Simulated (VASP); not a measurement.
Here is a VASP 6.6.1 calculation.

The input INCAR:

```
PREC = Accurate
ENCUT = 520
EDIFF = 1E-6
ISMEAR = -1
SIGMA = 0.01
LREAL = Auto
LASPH = T
NELM = 120
ALGO = Normal
ISIF = 2
LWAVE = F
LCHARG = F
GGA = PE
NELECT = 130.0
NBANDS = 86
GGA_COMPAT = F
```

The input KPOINTS:

```
Automatic mesh
0
Gamma
  1 1 1
  0.25 0.25 0.25
```

The input POSCAR:

```
Mg16ClO15
1.0
   -4.2543812303      4.2543812303      4.2543812303
    4.2543812303     -4.2543812303      4.2543812303
    4.2543812303      4.2543812303     -4.2543812303
Mg O Cl
16 15 1
Direct
   -0.0023587684      0.0003780490      0.0033797207
    0.0051868878      0.2532394747      0.7579874592
    0.0021032186      0.5026972889      0.5056820992
   -0.0052328072      0.7480757452      0.2527753792
    0.2466795983      0.0005441712      0.7414138529
    0.2202648580      0.2287096327      0.5003532781
    0.2282527454      0.4961748812      0.2341445983
    0.2628673495      0.7587164412      0.0150732939
    0.4999945017      0.0039663642      0.4856401121
    0.4996852168      0.2064108749      0.2140495714
    0.4999688678      0.4967284294      0.0023187283
    0.4998644510      0.7712255846      0.7668752860
    0.7370805945     -0.0039762799      0.2521141638
    0.7531961268      0.2538458508     -0.0052826045
    0.7796018811      0.5083295932      0.7800401591
    0.7715333495      0.7678806773      0.5056958491
   -0.0034763144     -0.0002142108      0.5058622699
   -0.0023205349      0.2536210931      0.2516171192
    0.0033999658      0.5032293244      0.0093238813
    0.0021787289      0.7558518315      0.7538379847
    0.2091264157     -0.0038976898      0.2550416311
    0.2428400369      0.2432421590     -0.0055164210
    0.2553302994      0.5019151715      0.7528402749
    0.2435777395      0.7444889830      0.4940916216
    0.4999715693      0.0190888512     -0.0470736274
    0.4999506761      0.2583580476      0.7455340811
    0.4998254550      0.7078332850      0.2610068997
    0.7562958255      0.0008512809      0.7504349053
    0.7908303773      0.2868904935      0.5459495981
    0.7570314078      0.5003871090      0.2515445354
    0.7445735759      0.7465551948     -0.0025502242
    0.5000578175      0.4862965893      0.4977966608
```

Potentials or basis: VASP PAW PBE potentials, release 64 (Mg, O, Cl).

Command:

```sh
$ cat potpaw_PBE.64/Mg/POTCAR potpaw_PBE.64/O/POTCAR potpaw_PBE.64/Cl/POTCAR > POTCAR
$ mpirun -np 1 vasp_std > vasp.out
```

Estimate the largest force.

0.030 eV/Å.

Forces on the atoms (eV/Å):
```
Mg  -0.001  0.000  0.000
Mg   0.000 -0.002 -0.004
Mg  -0.002  0.001  0.001
Mg  -0.001  0.003  0.001
Mg  -0.007  0.005  0.005
Mg  -0.004  0.008 -0.019
Mg   0.002 -0.009  0.009
Mg   0.003 -0.005 -0.001
Mg  -0.014  0.001 -0.001
Mg   0.001 -0.009  0.014
Mg   0.018 -0.005  0.005
Mg   0.021 -0.003  0.006
Mg   0.004  0.000  0.003
Mg  -0.008 -0.006 -0.003
Mg  -0.004  0.023 -0.005
Mg   0.001 -0.007  0.011
O    0.001  0.008  0.007
O    0.001  0.006  0.018
O    0.001 -0.007 -0.009
O    0.001 -0.017 -0.005
O   -0.002  0.001  0.016
O    0.002 -0.001  0.000
O   -0.026  0.006  0.004
O    0.001  0.008 -0.013
O    0.013  0.018 -0.020
O    0.014 -0.006  0.005
O    0.002  0.007 -0.005
O    0.001  0.012 -0.008
O   -0.002 -0.017 -0.002
O    0.003  0.000  0.000
O   -0.025 -0.003 -0.007
Cl   0.008 -0.008 -0.002
```

Caveat: the k points lie up to 1.04 Å⁻¹ apart, too coarse for converged energies, forces and pressures; the cell carries a net charge on a neutralising background, which shifts energy and pressure.

The PBE single point behind this (32 atoms in its input) took 1.7 min (wall time) on one MPI rank of Intel Xeon 8481C. The host was shared, so the time is rough.
